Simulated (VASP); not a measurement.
# Ba6B (Pm-3m) in VASP: single point with PBE

Aim: the single point of Ba6B with PBE.

Everything below comes from runs of VASP 6.6.1. Logs are shortened: lines on timing, memory, paths and dates and some standing lists are left out, and cuts for length are marked.

## (1) The cell of the first run

It takes space group Pm-3m (No. 221, cubic). The conventional cell has a = 6.410 Å, b = 6.410 Å, c = 6.410 Å, α = 90.00°, β = 90.00°, γ = 90.00°. Within 3.5 Å of Ba (site symmetry 4mm) lie 5 Ba at 2.63 to 2.69 Å.

The cell was generated, and may not be a known phase.

## (2) Single point, PBE

INCAR

```
SYSTEM = Ba6B
ALGO = All
EDIFF = 1E-6
ENCUT = 640
GGA = PE
GGA_COMPAT = .FALSE.
ISEARCH = 1
ISIF = 2
ISMEAR = 0
KPAR = 4
LASPH = .TRUE.
LCHARG = .FALSE.
LREAL = .FALSE.
LWAVE = .FALSE.
NBANDS = 40
NELM = 300
PREC = Accurate
SIGMA = 0.1
```

KPOINTS

```
k-points
0
G
  4 4 4
  0 0 0
```

POSCAR

```
Ba6B
1.0
    6.4099054000      0.0000000000      0.0000000000
    0.0000000000      6.4099054000      0.0000000000
    0.0000000000      0.0000000000      6.4099054000
Ba B
6 1
Direct
    0.2099999900      0.5000000000      0.5000000000
    0.5000000000      0.2099999900      0.5000000000
    0.7900000100      0.5000000000      0.5000000000
    0.5000000000      0.7900000100      0.5000000000
    0.5000000000      0.5000000000      0.2099999900
    0.5000000000      0.5000000000      0.7900000100
    0.0000000000      0.0000000000      0.0000000000
```

Potentials or basis: VASP PAW PBE potentials, release 64 (Ba_sv, B).

The run is started by

```bash
$ cat potpaw_PBE.64/Ba_sv/POTCAR potpaw_PBE.64/B/POTCAR > POTCAR
$ mpirun -np 4 vasp_std > vasp.out
```

OUTCAR:

```text
SYSTEM = Ba6B
   EDIFF = 1E-6
   ENCUT = 640
   GGA = PE
   ISIF = 2
   ISMEAR = 0
   LASPH = .TRUE.
   LREAL = .FALSE.
   NELM = 300
   PREC = Accurate

 ion  position               nearest neighbor table
   1  0.210  0.500  0.500-   2 2.63   4 2.63   5 2.63   6 2.63   3 2.69   3 3.72
   2  0.500  0.210  0.500-   1 2.63   3 2.63   5 2.63   6 2.63   4 2.69   4 3.72
   3  0.790  0.500  0.500-   2 2.63   4 2.63   5 2.63   6 2.63   1 2.69   1 3.72
   4  0.500  0.790  0.500-   1 2.63   3 2.63   5 2.63   6 2.63   2 2.69   2 3.72
   5  0.500  0.500  0.210-   1 2.63   2 2.63   3 2.63   4 2.63   6 2.69   6 3.72
   6  0.500  0.500  0.790-   1 2.63   2 2.63   3 2.63   4 2.63   5 2.69   5 3.72
   7  0.000  0.000  0.000-

  LATTYP: Found a simple cubic cell.
 ALAT       =     6.4099054000

  Lattice vectors:

 A1 = (   6.4099054000,   0.0000000000,   0.0000000000)
 A2 = (   0.0000000000,   6.4099054000,   0.0000000000)
 A3 = (   0.0000000000,   0.0000000000,   6.4099054000)

Analysis of symmetry for initial positions (statically):
=====================================================================
 Subroutine PRICEL returns:
 Original cell was already a primitive cell.

 Routine SETGRP: Setting up the symmetry group for a
 simple cubic supercell.

 Subroutine GETGRP returns: Found 48 space group operations
 (whereof 48 operations were pure point group operations)
 out of a pool of 48 trial point group operations.

The static configuration has the point symmetry O_h .

Analysis of symmetry for dynamics (positions and initial velocities):
=====================================================================
 Subroutine PRICEL returns:
 Original cell was already a primitive cell.

 Routine SETGRP: Setting up the symmetry group for a
 simple cubic supercell.

 Subroutine GETGRP returns: Found 48 space group operations
 (whereof 48 operations were pure point group operations)
 out of a pool of 48 trial point group operations.

The dynamic configuration has the point symmetry O_h .

 Subroutine INISYM returns: Found 48 space group operations
 (whereof 48 operations are pure point group operations),
 and found     1 'primitive' translations

----------------------------------------------------------------------------------------

                                     Primitive cell

  volume of cell :     263.3631

  direct lattice vectors                    reciprocal lattice vectors
     6.409905400  0.000000000  0.000000000     0.156008543  0.000000000  0.000000000
     0.000000000  6.409905400  0.000000000     0.000000000  0.156008543  0.000000000
     0.000000000  0.000000000  6.409905400     0.000000000  0.000000000  0.156008543

  length of vectors
     6.409905400  6.409905400  6.409905400     0.156008543  0.156008543  0.156008543

  position of ions in fractional coordinates (direct lattice)
     0.209999990  0.500000000  0.500000000
     0.500000000  0.209999990  0.500000000
     0.790000010  0.500000000  0.500000000
     0.500000000  0.790000010  0.500000000
     0.500000000  0.500000000  0.209999990
     0.500000000  0.500000000  0.790000010
     0.000000000  0.000000000  0.000000000

  ion indices of the primitive-cell ions
   primitive index   ion index
                 1           1
                 2           2
                 3           3
                 4           4
                 5           5
                 6           6
                 7           7

----------------------------------------------------------------------------------------

 KPOINTS: k-points

Automatic generation of k-mesh.
 Grid dimensions read from file:
 generate k-points for:    4    4    4

 Generating k-lattice:

  Cartesian coordinates                     Fractional coordinates (reciprocal lattice)
     0.039002136  0.000000000  0.000000000     0.250000000  0.000000000  0.000000000
     0.000000000  0.039002136  0.000000000     0.000000000  0.250000000  0.000000000
     0.000000000  0.000000000  0.039002136     0.000000000  0.000000000  0.250000000

  Length of vectors
     0.039002136  0.039002136  0.039002136

  Shift w.r.t. Gamma in fractional coordinates (k-lattice)
     0.000000000  0.000000000  0.000000000

 Subroutine IBZKPT returns following result:
 ===========================================

 Found     10 irreducible k-points:

 Following reciprocal coordinates:
            Coordinates               Weight
  0.000000  0.000000  0.000000      1.000000
  0.250000  0.000000  0.000000      6.000000
  0.500000  0.000000  0.000000      3.000000
  0.250000  0.250000  0.000000     12.000000
  0.500000  0.250000  0.000000     12.000000
  0.500000  0.500000  0.000000      3.000000
  0.250000  0.250000  0.250000      8.000000
  0.500000  0.250000  0.250000     12.000000
  0.500000  0.500000  0.250000      6.000000
  0.500000  0.500000  0.500000      1.000000
   k-points           NKPTS =     10   k-points in BZ     NKDIM =     10   number of bands    NBANDS=     40
   number of dos      NEDOS =    301   number of ions     NIONS =      7
   total plane-waves  NPLWV = 157464
   dimension x,y,z NGX =    54 NGY =   54 NGZ =   54
   dimension x,y,z NGXF=   108 NGYF=  108 NGZF=  108
   ions per type =               6   1
   NGX,Y,Z   is equivalent  to a cutoff of  14.01, 14.01, 14.01 a.u.
   NGXF,Y,Z  is equivalent  to a cutoff of  28.01, 28.01, 28.01 a.u.
 SYSTEM =  Ba6B
   PREC   = accura    normal or accurate (medium, high low for compatibility)
   ISTART =      0    job   : 0-new  1-cont  2-samecut
   ICHARG =      2    charge: 1-file 2-atom 10-const
   ISPIN  =      1    spin polarized calculation?
   LNONCOLLINEAR =      F non collinear calculations
   LSORBIT =      F    spin-orbit coupling
   LASPH  =      T    aspherical Exc in radial PAW
   ENCUT  =  640.0 eV  47.04 Ry    6.86 a.u.  13.22 13.22 13.22*2*pi/ulx,y,z
   NELM   =    300;   NELMIN=  2; NELMDL= -5     # of ELM steps
   EDIFF  = 0.1E-05   stopping-criterion for ELM
   LREAL  =      F    real-space projection
   EDIFFG = 0.1E-04   stopping-criterion for IOM
   NSW    =      0    number of steps for IOM
   IBRION =     -1    ionic relax: 0-MD 1-quasi-New 2-CG
   NFREE  =      0    steps in history (QN), initial steepest desc. (CG)
   ISIF   =      2    stress and relaxation
   ISYM   =      2    0-nonsym 1-usesym 2-fastsym
   POTIM  = 0.5000    time-step for ionic-motion
   TEBEG  =    0.0;   TEEND  =   0.0 temperature during run
   PSTRESS=    0.0 pullay stress
   NELECT =      63.0000    total number of electrons
   NUPDOWN=      -1.0000    fix difference up-down
   EMIN   =  10.00;   EMAX   =-10.00  energy-range for DOS
   EFERMI =   0.00;   METHOD = LEGACY
   ISMEAR =     0;   SIGMA  =   0.10  broadening in eV -4-tet -1-fermi 0-gaus
   EFERMI_NEDOS =   21; number of points for ismear=-14 and -15
   IALGO  =     58    algorithm
   IMIX   =      4    mixing-type and parameters
     AMIX     =   0.40;   BMIX     =  1.00
     AMIX_MAG =   1.60;   BMIX_MAG =  1.00
  volume/ion in A,a.u.               =      37.62       253.89
  Fermi-wavevector in a.u.,A,eV,Ry     =   1.016257  1.920447 14.051792  1.032778
  Thomas-Fermi vector in A             =   2.149590
   LORBIT       =      0    0 simple, 1 ext, 2 COOP (PROOUT), +10 PAW based schemes
   GGA     = PE    functional components
   LHFCALC =     F    Hartree Fock is set to
   AEXX    =    0.0000 exact exchange contribution
   IVDW    =     0    specifies the selected vdW correction
   LEPSILON=     F    determine dielectric tensor
   LRPA    =     F    only Hartree local field effects (RPA)
 non-spin polarized calculation
 Gauss-broadening in eV      SIGMA  =   0.10
  energy-cutoff  :      640.00
  volume of cell :      263.36
 maximum number of plane-waves:      9808
 NGX is ok and might be reduce to    54

 number of electron      63.0000000 magnetization

 Free energy of the ion-electron system (eV)
  ---------------------------------------------------
  ext. energy  EPLUGINS =         0.00000000
  ---------------------------------------------------
  free energy    TOTEN  =        16.21815068 eV

  energy without entropy =       16.27852151  energy(sigma->0) =       16.24833609

 E-fermi :   2.5854     XC(G=0):  -8.2498

 val. band max:        2.5831276710   @ k =   0.2500   0.2500   0.2500
 cond. band min:       2.5930180829   @ k =   0.5000   0.0000   0.0000
 fundamental gap:      0.0098904119
 Fermi energy:         2.5854036936

 k-point     1 :       0.0000    0.0000    0.0000
  band No.  band energies     occupation
      1     -29.7136      2.00000
      2     -26.5878      2.00000
      3     -26.5878      2.00000
      4     -26.5878      2.00000
      5     -26.0595      2.00000
      6     -26.0595      2.00000
[... 32 lines left out ...]
     39       3.8982      0.00000
     40       5.0262      0.00000

 k-point     2 :       0.2500    0.0000    0.0000
  band No.  band energies     occupation
      1     -29.6573      2.00000
      2     -27.0661      2.00000
      3     -26.5874      2.00000
      4     -26.5874      2.00000
      5     -26.0595      2.00000
      6     -25.5873      2.00000
[... 32 lines left out ...]
     39       3.9352      0.00000
     40       4.5131      0.00000

 k-point     3 :       0.5000    0.0000    0.0000
  band No.  band energies     occupation
      1     -29.5947      2.00000
      2     -27.3559      2.00000
      3     -26.5869      2.00000
      4     -26.5869      2.00000
      5     -26.0595      2.00000
      6     -25.3093      2.00000
[... 251 lines left out ...]
  band No.  band energies     occupation
      1     -29.3897      2.00000
      2     -27.3550      2.00000
      3     -27.3550      2.00000
      4     -27.0401      2.00000
      5     -25.2251      2.00000
      6     -24.9106      2.00000
[... 32 lines left out ...]
     39       4.8097      0.00000
     40       4.8968      0.00000

 k-point    10 :       0.5000    0.5000    0.5000
  band No.  band energies     occupation
      1     -29.3070      2.00000
      2     -27.3547      2.00000
      3     -27.3547      2.00000
      4     -27.3547      2.00000
      5     -24.9106      2.00000
      6     -24.9106      2.00000
[... 32 lines left out ...]
     39       5.1750      0.00000
     40       5.1752      0.00000

------------------------ aborting loop because EDIFF is reached ----------------------------------------

  FORCE on cell =-STRESS in cart. coord.  units (eV):
  Direction    XX          YY          ZZ          XY          YZ          ZX
  --------------------------------------------------------------------------------------
  -------------------------------------------------------------------------------------
  Total       70.4188782     70.4188782     70.4188782      0.0000000     -0.0000000      0.0000000
  in kB      428.3954253    428.3954253    428.3954253      0.0000000     -0.0000000      0.0000000
  external PRESSURE =     428.3954253 kB  Pullay stress =       0.0000000 kB

 VOLUME and BASIS-vectors are now :
 -----------------------------------------------------------------------------
  energy-cutoff  :      640.00
  volume of cell :      263.36
      direct lattice vectors                 reciprocal lattice vectors
     6.409905400  0.000000000  0.000000000     0.156008543  0.000000000  0.000000000
     0.000000000  6.409905400  0.000000000     0.000000000  0.156008543  0.000000000
     0.000000000  0.000000000  6.409905400     0.000000000  0.000000000  0.156008543

 POSITION                                       TOTAL-FORCE (eV/Angst)
 -----------------------------------------------------------------------------------
      1.34608      3.20495      3.20495       -11.267032      0.000000     -0.000000
      3.20495      1.34608      3.20495         0.000000    -11.267032     -0.000000
      5.06383      3.20495      3.20495        11.267032     -0.000000      0.000000
      3.20495      5.06383      3.20495        -0.000000     11.267032      0.000000
      3.20495      3.20495      1.34608         0.000000      0.000000    -11.267032
      3.20495      3.20495      5.06383        -0.000000     -0.000000     11.267032
      0.00000      0.00000      0.00000         0.000000      0.000000      0.000000
 -----------------------------------------------------------------------------------
    total drift:                               -0.000000      0.000000      0.000000

  FREE ENERGIE OF THE ION-ELECTRON SYSTEM (eV)
  ---------------------------------------------------
  free  energy   TOTEN  =        16.2181506812 eV

  energy  without entropy=       16.2785137320  energy(sigma->0) =       16.24833221
```

Wall time 3.1 min (4 MPI ranks of Intel Xeon Platinum 8259CL at 2.50GHz (Skylake/Cascade Lake), shared host); peak memory 0.57 GiB.

What came out:

```
Free energy            : 16.2182 eV
Pressure               : 42.8 GPa
Largest force          : 11.267 eV/Å
Band gap on the k mesh : zero (an odd number of electrons rules out a gap without spin polarisation)
```

Forces on the atoms (eV/Å):
```
Ba  -11.267   0.000   0.000
Ba    0.000 -11.267   0.000
Ba   11.267   0.000   0.000
Ba    0.000  11.267   0.000
Ba    0.000   0.000 -11.267
Ba    0.000   0.000  11.267
B     0.000   0.000   0.000
```

Caveat: the cell stands under pressure; spin-orbit coupling is left out, which moves the levels of the heavy elements; forces of over 1 eV/Å act on the atoms, so gaps and moduli don't describe the material at rest.
